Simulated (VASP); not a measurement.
A run of VASP 6.6.1 is set up as follows.

The input POSCAR:

```
As
1.0
    2.9794804000     -0.1006165900      0.3237709600
   -0.1006165900      2.5830128800      0.2618843200
    0.3237709600      0.2618843200      2.5485519600
As
1
Direct
    0.5000000000      0.5000000000      0.5000000000
```

The input INCAR.step1:

```
SYSTEM = As
PREC = Accurate
ENCUT = 520
EDIFF = 1E-5
ISMEAR = -1
SIGMA = 0.05
LREAL = .False.
LASPH = .True.
NELM = 150
ALGO = Normal
ISIF = 2
LWAVE = .True.
LCHARG = .False.
MAGMOM = 0 0 0
LORBIT = 11
LSORBIT = .True.
GGA_COMPAT = .False.
LORBMOM = .True.
NBANDS = 16
GGA = PE
```

The input INCAR.step2:

```
SYSTEM = As
PREC = Accurate
ENCUT = 520
EDIFF = 1E-6
ISMEAR = -1
SIGMA = 0.05
LREAL = .False.
LASPH = .True.
NELM = 150
ALGO = Normal
ISIF = 2
LWAVE = .False.
LCHARG = .False.
MAGMOM = 0 0 0
LORBIT = 11
LSORBIT = .True.
GGA_COMPAT = .False.
LORBMOM = .True.
GGA = PE
LHFCALC = .True.
HFSCREEN = 0.2079
PRECFOCK = Normal
NBANDS = 16
ISTART = 1
```

The input KPOINTS:

```
regular mesh
0
Gamma
  4 4 5
  0 0 0
```

Potentials or basis: VASP PAW PBE potentials, release 64 (As).

Command:

```console
$ cat potpaw_PBE.64/As/POTCAR > POTCAR
$ cp INCAR.step1 INCAR
$ mpirun -np 1 vasp_ncl > vasp.out
$ cp INCAR.step2 INCAR
$ mpirun -np 1 vasp_ncl > vasp.out
```

Predict the pressure.

2.8 GPa.

What does it give for the net moment?

0.00 μB per cell.

Moments on the atoms (μB; x, y, z):
```
As  0.00 0.00 0.00
```

Caveat: the k points lie up to 0.62 Å⁻¹ apart; the PAW data sets were made with another functional, which shifts forces and pressure a little.

Timing: the HSE06 single point with spin-orbit coupling behind this took 15 min of wall time on one MPI rank of Intel Xeon Platinum 8259CL (Skylake/Cascade Lake). The host was shared with other jobs.
